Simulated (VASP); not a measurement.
# CaO (Fm-3m) in VASP: further runs

CaO is run at these levels: r2SCAN; tasks: single point.

Program: VASP 6.6.1. These are calculated values, not measurements. Logs are shortened: lines on timing, memory, paths and dates and some standing lists are left out, and cuts for length are marked.

## Step 1: The cell of the first run

The structure is cubic, space group Fm-3m (No. 225). Conventional cell: a = 4.795 Å, b = 4.795 Å, c = 4.795 Å, α = 90.00°, β = 90.00°, γ = 90.00°. Ca (site symmetry m-3m) has 6 O at 2.40 Å within 3.2 Å. O (site symmetry m-3m) has 6 Ca at 2.40 Å within 3.2 Å.

## Step 2: Single point, r2SCAN

POSCAR

```
CaO
1.0
    0.0000000000      2.3975501188      2.3975501188
    2.3975501188      0.0000000000      2.3975501188
    2.3975501188      2.3975501188      0.0000000000
Ca O
1 1
Direct
    0.0000000000      0.0000000000      0.0000000000
    0.5000000000      0.5000000000      0.5000000000
```

INCAR.step1

```
PREC = Accurate ; ENCUT = 660
ISMEAR = 0 ; SIGMA = 0.001
LREAL = F ; LASPH = T
NELM = 120 ; NBANDS = 15
GGA = PE ; ALGO = Normal
EDIFF = 1E-5 ; LWAVE = T
LCHARG = F ; GGA_COMPAT = F
```

INCAR.step2

```
PREC = Accurate ; ENCUT = 660
EDIFF = 1E-6 ; ISMEAR = 0
SIGMA = 0.001 ; LREAL = F
LASPH = T ; NELM = 120
ALGO = Normal ; ISIF = 2
LWAVE = F ; LCHARG = F
METAGGA = R2SCAN ; LMIXTAU = T
NBANDS = 15 ; ISTART = 1
GGA_COMPAT = F
```

KPOINTS

```
regular mesh
0
Gamma
  6 6 6
```

Potentials or basis: VASP PAW PBE potentials, release 64 (Ca_sv, O).

On the command line:

```sh
cat potpaw_PBE.64/Ca_sv/POTCAR potpaw_PBE.64/O/POTCAR > POTCAR
cp INCAR.step1 INCAR
mpirun -np 1 vasp_std > vasp.out
cp INCAR.step2 INCAR
mpirun -np 1 vasp_std > vasp.out
```

OUTCAR:

```text
PREC = Accurate
   ENCUT = 660
   EDIFF = 1E-6
   ISMEAR = 0
   LREAL = F
   LASPH = T
   NELM = 120
   ISIF = 2
   METAGGA = R2SCAN
   ISTART = 1

 ion  position               nearest neighbor table
   1  0.000  0.000  0.000-   2 2.40   2 2.40   2 2.40   2 2.40   2 2.40   2 2.40
   2  0.500  0.500  0.500-   1 2.40   1 2.40   1 2.40   1 2.40   1 2.40   1 2.40

  LATTYP: Found a face centered cubic cell.
 ALAT       =     4.7951002376

  Lattice vectors:

 A1 = (   0.0000000000,   2.3975501188,   2.3975501188)
 A2 = (   2.3975501188,   0.0000000000,   2.3975501188)
 A3 = (   2.3975501188,   2.3975501188,   0.0000000000)

Analysis of symmetry for initial positions (statically):
=====================================================================
 Subroutine PRICEL returns:
 Original cell was already a primitive cell.

 Routine SETGRP: Setting up the symmetry group for a
 face centered cubic supercell.

 Subroutine GETGRP returns: Found 48 space group operations
 (whereof 48 operations were pure point group operations)
 out of a pool of 48 trial point group operations.

The static configuration has the point symmetry O_h .

Analysis of symmetry for dynamics (positions and initial velocities):
=====================================================================
 Subroutine PRICEL returns:
 Original cell was already a primitive cell.

 Routine SETGRP: Setting up the symmetry group for a
 face centered cubic supercell.

 Subroutine GETGRP returns: Found 48 space group operations
 (whereof 48 operations were pure point group operations)
 out of a pool of 48 trial point group operations.

The dynamic configuration has the point symmetry O_h .

 Subroutine INISYM returns: Found 48 space group operations
 (whereof 48 operations are pure point group operations),
 and found     1 'primitive' translations

----------------------------------------------------------------------------------------

                                     Primitive cell

  volume of cell :      27.5634

  direct lattice vectors                    reciprocal lattice vectors
     0.000000000  2.397550119  2.397550119    -0.208546214  0.208546214  0.208546214
     2.397550119  0.000000000  2.397550119     0.208546214 -0.208546214  0.208546214
     2.397550119  2.397550119  0.000000000     0.208546214  0.208546214 -0.208546214

  length of vectors
     3.390647894  3.390647894  3.390647894     0.361212638  0.361212638  0.361212638

  position of ions in fractional coordinates (direct lattice)
     0.000000000  0.000000000  0.000000000
     0.500000000  0.500000000  0.500000000

  ion indices of the primitive-cell ions
   primitive index   ion index
                 1           1
                 2           2

----------------------------------------------------------------------------------------

 KPOINTS: regular mesh

Automatic generation of k-mesh.
 Grid dimensions read from file:
 generate k-points for:    6    6    6

 Generating k-lattice:

  Cartesian coordinates                     Fractional coordinates (reciprocal lattice)
    -0.034757702  0.034757702  0.034757702     0.166666667  0.000000000  0.000000000
     0.034757702 -0.034757702  0.034757702     0.000000000  0.166666667  0.000000000
     0.034757702  0.034757702 -0.034757702     0.000000000  0.000000000  0.166666667

  Length of vectors
     0.060202106  0.060202106  0.060202106

  Shift w.r.t. Gamma in fractional coordinates (k-lattice)
     0.000000000  0.000000000  0.000000000

 Subroutine IBZKPT returns following result:
 ===========================================

 Found     16 irreducible k-points:

 Following reciprocal coordinates:
            Coordinates               Weight
  0.000000  0.000000  0.000000      1.000000
  0.166667  0.000000  0.000000      8.000000
  0.333333  0.000000  0.000000      8.000000
  0.500000  0.000000  0.000000      4.000000
  0.166667  0.166667  0.000000      6.000000
  0.333333  0.166667  0.000000     24.000000
[... 8 lines left out ...]
 -0.333333  0.333333  0.166667     24.000000
 -0.333333  0.500000  0.166667     12.000000
   k-points           NKPTS =     16   k-points in BZ     NKDIM =     16   number of bands    NBANDS=     15
   number of dos      NEDOS =    301   number of ions     NIONS =      2
   total plane-waves  NPLWV =  21952
   dimension x,y,z NGX =    28 NGY =   28 NGZ =   28
   dimension x,y,z NGXF=    56 NGYF=   56 NGZF=   56
   ions per type =               1   1
   NGX,Y,Z   is equivalent  to a cutoff of  13.73, 13.73, 13.73 a.u.
   NGXF,Y,Z  is equivalent  to a cutoff of  27.46, 27.46, 27.46 a.u.
 SYSTEM =  unknown system
   PREC   = accura    normal or accurate (medium, high low for compatibility)
   ISTART =      1    job   : 0-new  1-cont  2-samecut
   ICHARG =      0    charge: 1-file 2-atom 10-const
   ISPIN  =      1    spin polarized calculation?
   LNONCOLLINEAR =      F non collinear calculations
   LSORBIT =      F    spin-orbit coupling
   LASPH  =      T    aspherical Exc in radial PAW
   ENCUT  =  660.0 eV  48.51 Ry    6.96 a.u.   7.10  7.10  7.10*2*pi/ulx,y,z
   NELM   =    120;   NELMIN=  2; NELMDL=  0     # of ELM steps
   EDIFF  = 0.1E-05   stopping-criterion for ELM
   LREAL  =      F    real-space projection
   EDIFFG = 0.1E-04   stopping-criterion for IOM
   NSW    =      0    number of steps for IOM
   IBRION =     -1    ionic relax: 0-MD 1-quasi-New 2-CG
   NFREE  =      0    steps in history (QN), initial steepest desc. (CG)
   ISIF   =      2    stress and relaxation
   ISYM   =      2    0-nonsym 1-usesym 2-fastsym
   POTIM  = 0.5000    time-step for ionic-motion
   TEBEG  =    0.0;   TEEND  =   0.0 temperature during run
   PSTRESS=    0.0 pullay stress
   NELECT =      16.0000    total number of electrons
   NUPDOWN=      -1.0000    fix difference up-down
   EMIN   =  10.00;   EMAX   =-10.00  energy-range for DOS
   EFERMI =   0.00;   METHOD = LEGACY
   ISMEAR =     0;   SIGMA  =   0.00  broadening in eV -4-tet -1-fermi 0-gaus
   EFERMI_NEDOS =   21; number of points for ismear=-14 and -15
   IALGO  =     38    algorithm
   IMIX   =      4    mixing-type and parameters
     AMIX     =   0.40;   BMIX     =  1.00
     AMIX_MAG =   1.60;   BMIX_MAG =  1.00
  volume/ion in A,a.u.               =      13.78        93.00
  Fermi-wavevector in a.u.,A,eV,Ry     =   1.365643  2.580691 25.374598  1.864980
  Thomas-Fermi vector in A             =   2.491853
   LORBIT       =      0    0 simple, 1 ext, 2 COOP (PROOUT), +10 PAW based schemes
   METAGGA = R2SCAN    functional components
   LHFCALC =     F    Hartree Fock is set to
   AEXX    =    0.0000 exact exchange contribution
   IVDW    =     0    specifies the selected vdW correction
   LEPSILON=     F    determine dielectric tensor
   LRPA    =     F    only Hartree local field effects (RPA)
 non-spin polarized calculation
 Gauss-broadening in eV      SIGMA  =   0.00
  energy-cutoff  :      660.00
  volume of cell :       27.56
 maximum number of plane-waves:      1073
   NGX = 15   NGY = 15   NGZ = 15

 number of electron      15.9999997 magnetization

 Free energy of the ion-electron system (eV)
  ---------------------------------------------------
  ext. energy  EPLUGINS =         0.00000000
  ---------------------------------------------------
  free energy    TOTEN  =       -19.45851041 eV

  energy without entropy =      -19.45851041  energy(sigma->0) =      -19.45851041

 E-fermi :   2.1237     XC(G=0): -11.1111

 val. band max:        2.0523345103   @ k =   0.0000   0.0000   0.0000
 cond. band min:       6.2412624931   @ k =   0.5000   0.5000   0.0000
 fundamental gap:      4.1889279829
 Fermi energy:         2.1237092069

 k-point     1 :       0.0000    0.0000    0.0000
  band No.  band energies     occupation
      1     -36.9725      2.00000
      2     -16.8594      2.00000
      3     -16.8594      2.00000
      4     -16.8594      2.00000
      5     -14.4343      2.00000
      6       2.0523      2.00000
      7       2.0523      2.00000
      8       2.0523      2.00000
      9       7.5410      0.00000
     10       8.9250      0.00000
     11       8.9250      0.00000
     12       8.9250      0.00000
     13      10.5325      0.00000
     14      10.5325      0.00000
     15      17.8732      0.00000

 k-point     2 :       0.1667    0.0000    0.0000
  band No.  band energies     occupation
      1     -36.9465      2.00000
      2     -17.2617      2.00000
      3     -16.8724      2.00000
      4     -16.8724      2.00000
      5     -14.0165      2.00000
      6       1.2172      2.00000
      7       1.7027      2.00000
      8       1.7027      2.00000
      9       8.6406      0.00000
     10       8.9085      0.00000
     11       9.3992      0.00000
     12       9.3992      0.00000
     13      11.1751      0.00000
     14      11.1751      0.00000
     15      18.7807      0.00000

 k-point     3 :       0.3333    0.0000    0.0000
  band No.  band energies     occupation
      1     -36.8940      2.00000
      2     -17.8562      2.00000
      3     -16.8981      2.00000
      4     -16.8981      2.00000
      5     -13.3871      2.00000
      6      -0.0421      2.00000
      7       1.1042      2.00000
      8       1.1042      2.00000
      9       9.2413      0.00000
     10      10.4918      0.00000
     11      10.4918      0.00000
     12      10.6060      0.00000
     13      12.5065      0.00000
     14      12.5065      0.00000
     15      18.2500      0.00000
[... 199 lines left out ...]
 k-point    15 :      -0.3333    0.3333    0.1667
  band No.  band energies     occupation
      1     -36.8437      2.00000
      2     -17.6754      2.00000
      3     -17.1920      2.00000
      4     -17.0594      2.00000
      5     -13.5949      2.00000
      6       0.3425      2.00000
      7       0.9692      2.00000
      8       1.0418      2.00000
      9       9.2410      0.00000
     10       9.2424      0.00000
     11      11.5028      0.00000
     12      11.8951      0.00000
     13      12.9674      0.00000
     14      15.8772      0.00000
     15      16.9119      0.00000

 k-point    16 :      -0.3333    0.5000    0.1667
  band No.  band energies     occupation
      1     -36.8361      2.00000
      2     -17.3762      2.00000
      3     -17.2920      2.00000
      4     -17.1872      2.00000
      5     -13.8686      2.00000
      6       0.8542      2.00000
      7       0.9749      2.00000
      8       1.2590      2.00000
      9       7.6621      0.00000
     10      10.4205      0.00000
     11      11.1581      0.00000
     12      12.3421      0.00000
     13      12.5595      0.00000
     14      15.9329      0.00000
     15      16.9153      0.00000

------------------------ aborting loop because EDIFF is reached ----------------------------------------

  FORCE on cell =-STRESS in cart. coord.  units (eV):
  Direction    XX          YY          ZZ          XY          YZ          ZX
  --------------------------------------------------------------------------------------
  -------------------------------------------------------------------------------------
  Total        0.1509525      0.1509525      0.1509525      0.0000000      0.0000000     -0.0000000
  in kB        8.7744088      8.7744088      8.7744088      0.0000000      0.0000000     -0.0000000
  external PRESSURE =       8.7744088 kB  Pullay stress =       0.0000000 kB

 VOLUME and BASIS-vectors are now :
 -----------------------------------------------------------------------------
  energy-cutoff  :      660.00
  volume of cell :       27.56
      direct lattice vectors                 reciprocal lattice vectors
     0.000000000  2.397550119  2.397550119    -0.208546214  0.208546214  0.208546214
     2.397550119  0.000000000  2.397550119     0.208546214 -0.208546214  0.208546214
     2.397550119  2.397550119  0.000000000     0.208546214  0.208546214 -0.208546214

 POSITION                                       TOTAL-FORCE (eV/Angst)
 -----------------------------------------------------------------------------------
      0.00000      0.00000      0.00000         0.000000     -0.000000      0.000000
      2.39755      2.39755      2.39755        -0.000000      0.000000     -0.000000
 -----------------------------------------------------------------------------------
    total drift:                                0.000000      0.000000      0.000000

  FREE ENERGIE OF THE ION-ELECTRON SYSTEM (eV)
  ---------------------------------------------------
  free  energy   TOTEN  =       -19.4585104095 eV

  energy  without entropy=      -19.4585104095  energy(sigma->0) =      -19.45851041
```

Run time: 62 s. Hardware: 1 thread of Intel Xeon (Emerald Rapids), shared host; peak memory 0.16 GiB.

Results:

```
Free energy            : -19.4585 eV
Pressure               : 0.9 GPa
Band gap on the k mesh : 4.19 eV (least direct gap 4.56 eV)
```

Levels at points of the mesh, in eV from the valence-band top:
| k point | band 4 | band 5 | band 6 | band 7 | band 8 | band 9 | band 10 | band 11 | band 12 | band 13 |
| --- | --- | --- | --- | --- | --- | --- | --- | --- | --- | --- |
| (0.00, 0.00, 0.00) | -18.91 | -16.49 | 0.00 | 0.00 | 0.00 | 5.49 | 6.87 | 6.87 | 6.87 | 8.48 |
| (0.50, 0.00, 0.00) | -18.96 | -15.18 | -2.62 | -1.21 | -1.21 | 7.73 | 9.09 | 9.09 | 9.27 | 11.26 |
| (0.50, 0.50, 0.00) | -19.14 | -16.27 | -1.29 | -0.37 | -0.37 | 4.19 | 8.82 | 9.67 | 10.29 | 10.29 |

Caveat: the PAW data sets were made with another functional, which shifts forces and pressure a little. A k mesh can miss the band edges.

(Part 1 of 2 ends here.)
